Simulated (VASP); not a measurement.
# Ba3Y (I4mm) in VASP: single point with PBEsol

Aim: the single point of Ba3Y with PBEsol.

Everything below comes from runs of VASP 6.6.1. Logs are shortened: lines on timing, memory, paths and dates and some standing lists are left out, and cuts for length are marked.

## 1. The cell of the first run

Symmetry: I4mm, No. 107, tetragonal system. The conventional cell has a = 5.846 Å, b = 5.846 Å, c = 11.913 Å, α = 90.00°, β = 90.00°, γ = 90.00°. Ba (site symmetry 2mm) has 8 Ba at 3.92 to 4.44 Å and 4 Y at 4.12 to 4.23 Å within 5.1 Å. Within 5.1 Å of Ba (site symmetry 4mm) lie 8 Ba at 3.92 to 4.44 Å and 4 Y at 4.14 Å. Y (site symmetry 4mm) has 12 Ba at 4.12 to 4.23 Å within 5.4 Å.

## 2. Single point, PBEsol (strained and its atoms moved)

File INCAR:

```
PREC = Accurate ; ENCUT = 500
EDIFF = 1E-6 ; ISMEAR = 0
SIGMA = 0.1 ; LREAL = F
LASPH = T ; NELM = 120
ALGO = Normal ; ISIF = 2
LWAVE = F ; LCHARG = F
GGA = PS ; NBANDS = 28
GGA_COMPAT = F
```

File KPOINTS:

```
Automatic mesh
0
Gamma
  10 10 10
```

File POSCAR:

```
Ba3Y
1.0
   -2.9228789568      2.9228789568      5.9563484400
    2.9228789568     -2.9228789568      5.9563484400
    2.9228789568      2.9228789568     -5.9563484400
Ba Y
3 1
Direct
    0.7406009282      0.2406009282      0.5000000000
    0.2406009282      0.7406009282      0.5000000000
    0.5213500785      0.5213500785      0.0000000000
   -0.0025519348     -0.0025519348      0.0000000000
```

Potentials or basis: VASP PAW PBE potentials, release 64 (Ba_sv, Y_sv).

Command:

```
$ cat potpaw_PBE.64/Ba_sv/POTCAR potpaw_PBE.64/Y_sv/POTCAR > POTCAR
$ mpirun -np 1 vasp_std > vasp.out
```

OUTCAR:

```text
PREC = Accurate
   ENCUT = 500
   EDIFF = 1E-6
   ISMEAR = 0
   LREAL = F
   LASPH = T
   NELM = 120
   ISIF = 2
   GGA = PS

 ion  position               nearest neighbor table
   1  0.741  0.241  0.500-   3 3.92   3 3.92   4 4.12   4 4.12   2 4.13   2 4.13   2 4.13   2 4.13
                             4 4.23   4 4.23   3 4.44   3 4.44
   2  0.241  0.741  0.500-   3 3.92   3 3.92   4 4.12   4 4.12   1 4.13   1 4.13   1 4.13   1 4.13
                             4 4.23   4 4.23   3 4.44   3 4.44
   3  0.521  0.521  0.000-   2 3.92   1 3.92   1 3.92   2 3.92   4 4.14   4 4.14   4 4.14   4 4.14
                             2 4.44   2 4.44   1 4.44   1 4.44
   4  0.997  0.997  0.000-   1 4.12   2 4.12   1 4.12   2 4.12   3 4.14   3 4.14   3 4.14   3 4.14
                             2 4.23   1 4.23   1 4.23   2 4.23

  LATTYP: Found a body centered tetragonal cell.
 ALAT       =     5.8457579136
 C/A-ratio  =     2.0378361636

  Lattice vectors:

 A1 = (  -2.9228789568,   2.9228789568,   5.9563484400)
 A2 = (   2.9228789568,  -2.9228789568,   5.9563484400)
 A3 = (   2.9228789568,   2.9228789568,  -5.9563484400)

Analysis of symmetry for initial positions (statically):
=====================================================================
 Subroutine PRICEL returns:
 Original cell was already a primitive cell.

 Routine SETGRP: Setting up the symmetry group for a
 body centered tetragonal supercell.

 Subroutine GETGRP returns: Found  8 space group operations
 (whereof  8 operations were pure point group operations)
 out of a pool of 16 trial point group operations.

The static configuration has the point symmetry C_4v.

Analysis of symmetry for dynamics (positions and initial velocities):
=====================================================================
 Subroutine PRICEL returns:
 Original cell was already a primitive cell.

 Routine SETGRP: Setting up the symmetry group for a
 body centered tetragonal supercell.

 Subroutine GETGRP returns: Found  8 space group operations
 (whereof  8 operations were pure point group operations)
 out of a pool of 16 trial point group operations.

The dynamic configuration has the point symmetry C_4v.

 Subroutine INISYM returns: Found  8 space group operations
 (whereof  8 operations are pure point group operations),
 and found     1 'primitive' translations

----------------------------------------------------------------------------------------

                                     Primitive cell

  volume of cell :     203.5456

  direct lattice vectors                    reciprocal lattice vectors
    -2.922878957  2.922878957  5.956348440     0.000000000  0.171064217  0.083944048
     2.922878957 -2.922878957  5.956348440     0.171064217  0.000000000  0.083944048
     2.922878957  2.922878957 -5.956348440     0.171064217  0.171064217  0.000000000

  length of vectors
     7.250139966  7.250139966  7.250139966     0.190550701  0.190550701  0.241921336

  position of ions in fractional coordinates (direct lattice)
     0.740600928  0.240600928  0.500000000
     0.240600928  0.740600928  0.500000000
     0.521350078  0.521350078  0.000000000
     0.997448065  0.997448065  0.000000000

  ion indices of the primitive-cell ions
   primitive index   ion index
                 1           1
                 2           2
                 3           3
                 4           4

----------------------------------------------------------------------------------------

 KPOINTS: Automatic mesh

Automatic generation of k-mesh.
 Grid dimensions read from file:
 generate k-points for:   10   10   10

 Generating k-lattice:

  Cartesian coordinates                     Fractional coordinates (reciprocal lattice)
     0.000000000  0.017106422  0.008394405     0.100000000 -0.000000000  0.000000000
     0.017106422  0.000000000  0.008394405    -0.000000000  0.100000000  0.000000000
     0.017106422  0.017106422  0.000000000     0.000000000  0.000000000  0.100000000

  Length of vectors
     0.019055070  0.019055070  0.024192134

  Shift w.r.t. Gamma in fractional coordinates (k-lattice)
     0.000000000  0.000000000  0.000000000

 Subroutine IBZKPT returns following result:
 ===========================================

 Found    102 irreducible k-points:

 Following reciprocal coordinates:
            Coordinates               Weight
  0.000000  0.000000  0.000000      1.000000
  0.100000  0.000000  0.000000      8.000000
  0.200000  0.000000  0.000000      8.000000
  0.300000  0.000000  0.000000      8.000000
  0.400000 -0.000000  0.000000      8.000000
  0.500000 -0.000000  0.000000      4.000000
[... 16 lines left out ...]
  0.300000  0.300000  0.000000      8.000000
  0.400000  0.300000  0.000000     16.000000
 [... further k-points ...]
   k-points           NKPTS =    102   k-points in BZ     NKDIM =    102   number of bands    NBANDS=     28
   number of dos      NEDOS =    301   number of ions     NIONS =      4
   total plane-waves  NPLWV = 157464
   dimension x,y,z NGX =    54 NGY =   54 NGZ =   54
   dimension x,y,z NGXF=   108 NGYF=  108 NGZF=  108
   ions per type =               3   1
   NGX,Y,Z   is equivalent  to a cutoff of  12.38, 12.38, 12.38 a.u.
   NGXF,Y,Z  is equivalent  to a cutoff of  24.76, 24.76, 24.76 a.u.
 SYSTEM =  unknown system
   PREC   = accura    normal or accurate (medium, high low for compatibility)
   ISTART =      0    job   : 0-new  1-cont  2-samecut
   ICHARG =      2    charge: 1-file 2-atom 10-const
   ISPIN  =      1    spin polarized calculation?
   LNONCOLLINEAR =      F non collinear calculations
   LSORBIT =      F    spin-orbit coupling
   LASPH  =      T    aspherical Exc in radial PAW
   ENCUT  =  500.0 eV  36.75 Ry    6.06 a.u.  13.22 13.22 13.22*2*pi/ulx,y,z
   NELM   =    120;   NELMIN=  2; NELMDL= -5     # of ELM steps
   EDIFF  = 0.1E-05   stopping-criterion for ELM
   LREAL  =      F    real-space projection
   EDIFFG = 0.1E-04   stopping-criterion for IOM
   NSW    =      0    number of steps for IOM
   IBRION =     -1    ionic relax: 0-MD 1-quasi-New 2-CG
   NFREE  =      0    steps in history (QN), initial steepest desc. (CG)
   ISIF   =      2    stress and relaxation
   ISYM   =      2    0-nonsym 1-usesym 2-fastsym
   POTIM  = 0.5000    time-step for ionic-motion
   TEBEG  =    0.0;   TEEND  =   0.0 temperature during run
   PSTRESS=    0.0 pullay stress
   NELECT =      41.0000    total number of electrons
   NUPDOWN=      -1.0000    fix difference up-down
   EMIN   =  10.00;   EMAX   =-10.00  energy-range for DOS
   EFERMI =   0.00;   METHOD = LEGACY
   ISMEAR =     0;   SIGMA  =   0.10  broadening in eV -4-tet -1-fermi 0-gaus
   EFERMI_NEDOS =   21; number of points for ismear=-14 and -15
   IALGO  =     38    algorithm
   IMIX   =      4    mixing-type and parameters
     AMIX     =   0.40;   BMIX     =  1.00
     AMIX_MAG =   1.60;   BMIX_MAG =  1.00
  volume/ion in A,a.u.               =      50.89       343.40
  Fermi-wavevector in a.u.,A,eV,Ry     =   0.959656  1.813487 12.530142  0.920939
  Thomas-Fermi vector in A             =   2.088871
   LORBIT       =      0    0 simple, 1 ext, 2 COOP (PROOUT), +10 PAW based schemes
   GGA     = PS    functional components
   LHFCALC =     F    Hartree Fock is set to
   AEXX    =    0.0000 exact exchange contribution
   IVDW    =     0    specifies the selected vdW correction
   LEPSILON=     F    determine dielectric tensor
   LRPA    =     F    only Hartree local field effects (RPA)
 non-spin polarized calculation
 Gauss-broadening in eV      SIGMA  =   0.10
  energy-cutoff  :      500.00
  volume of cell :      203.55
 maximum number of plane-waves:      5210
 NGX is ok and might be reduce to    54

 number of electron      40.9999999 magnetization

 Free energy of the ion-electron system (eV)
  ---------------------------------------------------
  ext. energy  EPLUGINS =         0.00000000
  ---------------------------------------------------
  free energy    TOTEN  =       -12.26090773 eV

  energy without entropy =      -12.22406406  energy(sigma->0) =      -12.24248590

 E-fermi :   2.0193     XC(G=0):  -8.1518

 val. band max:        2.0083051379   @ k =   0.5000   0.5000   0.2000
 cond. band min:       2.0272121763   @ k =  -0.3000   0.4000   0.3000
 fundamental gap:      0.0189070384
 Fermi energy:         2.0192920038

 k-point     1 :       0.0000    0.0000    0.0000
  band No.  band energies     occupation
      1     -41.7405      2.00000
      2     -26.4444      2.00000
      3     -26.3284      2.00000
      4     -26.3129      2.00000
      5     -21.6893      2.00000
      6     -21.6893      2.00000
[... 20 lines left out ...]
     27       3.7260      0.00000
     28       3.8811      0.00000

 k-point     2 :       0.1000    0.0000    0.0000
  band No.  band energies     occupation
      1     -41.7405      2.00000
      2     -26.4417      2.00000
      3     -26.3293      2.00000
      4     -26.3146      2.00000
      5     -21.6894      2.00000
      6     -21.6893      2.00000
[... 20 lines left out ...]
     27       3.8495      0.00000
     28       3.8541      0.00000

 k-point     3 :       0.2000    0.0000    0.0000
  band No.  band energies     occupation
      1     -41.7405      2.00000
      2     -26.4343      2.00000
      3     -26.3323      2.00000
      4     -26.3192      2.00000
      5     -21.6894      2.00000
      6     -21.6893      2.00000
[... 20 lines left out ...]
     27       3.6737      0.00000
     28       3.9414      0.00000

 k-point     4 :       0.3000    0.0000    0.0000
  band No.  band energies     occupation
      1     -41.7405      2.00000
      2     -26.4236      2.00000
      3     -26.3379      2.00000
      4     -26.3244      2.00000
      5     -21.6895      2.00000
      6     -21.6892      2.00000
[... 578 lines left out ...]
     27       3.6366      0.00000
     28       3.9093      0.00000

 k-point    23 :       0.3000    0.3000    0.0000
  band No.  band energies     occupation
      1     -41.7405      2.00000
      2     -26.4043      2.00000
      3     -26.3447      2.00000
      4     -26.3366      2.00000
      5     -21.6898      2.00000
      6     -21.6896      2.00000
[... 20 lines left out ...]
     27       3.3530      0.00000
     28       3.8334      0.00000

 k-point    24 :       0.4000    0.3000    0.0000
  band No.  band energies     occupation
      1     -41.7405      2.00000
      2     -26.3972      2.00000
      3     -26.3482      2.00000
      4     -26.3401      2.00000
      5     -21.6898      2.00000
      6     -21.6897      2.00000
[... 20 lines left out ...]
     27       3.4407      0.00000
     28       3.5926      0.00000

 [... further k-points ...]
[... 5 lines left out ...]
  --------------------------------------------------------------------------------------
  -------------------------------------------------------------------------------------
  Total       -0.8962537     -0.8962537     -1.2964303      0.0000000      0.0000000      0.0000000
  in kB       -7.0547204     -7.0547204    -10.2046473      0.0000000      0.0000000      0.0000000
  external PRESSURE =      -8.1046960 kB  Pullay stress =       0.0000000 kB

 VOLUME and BASIS-vectors are now :
 -----------------------------------------------------------------------------
  energy-cutoff  :      500.00
  volume of cell :      203.55
      direct lattice vectors                 reciprocal lattice vectors
    -2.922878957  2.922878957  5.956348440     0.000000000  0.171064217  0.083944048
     2.922878957 -2.922878957  5.956348440     0.171064217  0.000000000  0.083944048
     2.922878957  2.922878957 -5.956348440     0.171064217  0.171064217  0.000000000

 POSITION                                       TOTAL-FORCE (eV/Angst)
 -----------------------------------------------------------------------------------
      0.00000      2.92288      2.86621         0.000000     -0.000000      0.387409
      2.92288      0.00000      2.86621        -0.000000      0.000000      0.387409
      0.00000      0.00000      6.21069         0.000000      0.000000     -0.613362
      0.00000      0.00000     11.88230        -0.000000     -0.000000     -0.161456
 -----------------------------------------------------------------------------------
    total drift:                               -0.000000     -0.000000      0.000140

  FREE ENERGIE OF THE ION-ELECTRON SYSTEM (eV)
  ---------------------------------------------------
  free  energy   TOTEN  =       -12.2609077268 eV

  energy  without entropy=      -12.2240640643  energy(sigma->0) =      -12.24248590
```

It took 17 min on 1 thread of Intel Xeon 8259CL, shared host; peak memory 0.79 GiB.

Results:

```
Free energy            : -12.2609 eV
Pressure               : -0.8 GPa
Largest force          : 0.613 eV/Å
Band gap on the k mesh : zero (an odd number of electrons rules out a gap without spin polarisation)
```

Forces on the atoms (eV/Å):
```
Ba   0.000  0.000  0.387
Ba   0.000  0.000  0.387
Ba   0.000  0.000 -0.613
Y    0.000  0.000 -0.161
```

Stress tensor (GPa, compression positive):
```
-0.71  0.00  0.00
 0.00 -0.71  0.00
 0.00  0.00 -1.02
```

Caveat: the cell differs from its parent crystal (strained and its atoms moved); the PAW data sets were made with another functional, which shifts forces and pressure a little; spin-orbit coupling is left out, which moves the levels of the heavy elements.
